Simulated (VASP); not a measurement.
Runs of VASP 6.6.1 on MgO. Symmetry: P6_3/mmc, No. 194, hexagonal system. The conventional cell has a = 2.923 Å, b = 2.923 Å, c = 5.092 Å, α = 90.00°, β = 90.00°, γ = 120.00°. Within 2.8 Å of Mg (site symmetry -3m) lie 6 O at 2.11 Å and 2 Mg at 2.55 Å. O (site symmetry -6m2) has 6 Mg at 2.11 Å within 2.8 Å. 

```csv
level,potentials or basis,k mesh,grid for exact exchange (PRECFOCK),share of exact exchange,screening parameter,gap on the mesh (eV),pressure (GPa)
PBE,"VASP PAW PBE potentials, release 64 (Mg, O)",6 × 6 × 4,-,-,-,4.45,5.0
PBE,"VASP PAW PBE potentials, release 64 (Mg, O)",9 × 9 × 4,-,-,-,4.45,5.0
HSE06,"VASP PAW PBE potentials, release 64 (Mg, O)",6 × 6 × 4,Normal,0.25,0.2079 1/Å,6.16,-0.6
r2SCAN,"VASP PAW PBE potentials, release 64 (Mg, O)",6 × 6 × 4,-,-,-,(a),(b)
LDA,"VASP PAW LDA potentials, release 64 (Mg, O)",6 × 6 × 4,-,-,-,4.37,-6.7
```

Alike in all rows: no spin polarisation; cell as given; smearing gaussian 0.01 eV.

Task: Estimate the missing entries.

Result: (a) 5.31; (b) -1.1.

Caveats: the cell stands under pressure (at least some runs); the PAW data sets were made with another functional, which shifts forces and pressure a little (at least some runs); the cell stands under tension (at least some runs).

Wall-clock times with 4 atoms in the input: LDA single point, 7.4 s; PBE single point (2 runs), 9.1 to 16 s each; r2SCAN single point, 45 s; HSE06 single point, 29 min. They ran on one MPI rank of Intel Xeon 6975P-C (Granite Rapids). Launch command: `mpirun -np 1 vasp_std > vasp.out`. Each time covers all that its run computed. The hosts were shared with other jobs, which can slow a run.
